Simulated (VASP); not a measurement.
Wanted: the native input for a VASP 6.6.1 run.

```yaml
Task: single point
Functional: PBE
Potentials_or_basis: VASP PAW PBE potentials, release 64 (Ta_pv, B, N)
Cutoff: 600 eV
k_mesh: 2 × 3 × 3
Occupations: gaussian, width 0.15 eV
Spin: no spin polarisation
Dipole_correction: no
Further_INCAR_settings: ALGO = Normal; EDIFF = 1e-06; NBANDS = 34
```

The structure of Ta3BN3 lies in POSCAR:

```
Ta3BN3
1.0
    4.6317509791      0.0000000000      0.0000000000
    0.0000000000      3.0618663850      2.8469319424
    0.0000000000     -3.0618663850      2.8469319424
Ta B N
3 1 3
Direct
    0.5000000000      0.1784783396      0.7024774998
    0.5000000000      0.7024774998      0.1784783396
    0.0000000000      0.6995318701      0.6995318701
    0.0000000000      0.2856964742      0.2856964742
    0.2551423844      0.1336060663      0.1336060663
    0.7448576156      0.1336060663      0.1336060663
    0.5000000000      0.6768015236      0.6768015236
```

The cell was generated, and may not be a known phase.

These files were run (other wordings do the same):

INCAR

```
SYSTEM = Ta3BN3
PREC = Accurate ; ENCUT = 600
EDIFF = 1E-6 ; ISMEAR = 0
SIGMA = 0.15 ; LREAL = .False.
LASPH = .True. ; NELM = 120
ALGO = Normal ; ISIF = 2
LWAVE = .False. ; LCHARG = .False.
GGA = PE ; NBANDS = 34
GGA_COMPAT = .False.
```

KPOINTS

```
regular mesh
0
Gamma
  2 3 3
  0 0 0
```

Potentials or basis: VASP PAW PBE potentials, release 64 (Ta_pv, B, N).

The run is started by

```console
$ cat potpaw_PBE.64/Ta_pv/POTCAR potpaw_PBE.64/B/POTCAR potpaw_PBE.64/N/POTCAR > POTCAR
$ mpirun -np 1 vasp_std > vasp.out
```

Results of the run:

```
Pressure               : 0.5 GPa
Largest force          : 0.052 eV/Å
Band gap on the k mesh : zero (an odd number of electrons rules out a gap without spin polarisation)
```

Caveat: the k points lie up to 0.68 Å⁻¹ apart, too coarse for converged energies and pressures of a metal; spin-orbit coupling is left out, which moves the levels of the heavy elements; an odd number of electrons without spin polarisation forces a metal; a magnetic or distorted state may lie lower.

It took 44 s on 1 thread of Intel(R) Xeon(R) Processor (Emerald Rapids), with other jobs on the host, peak memory 0.22 GiB.
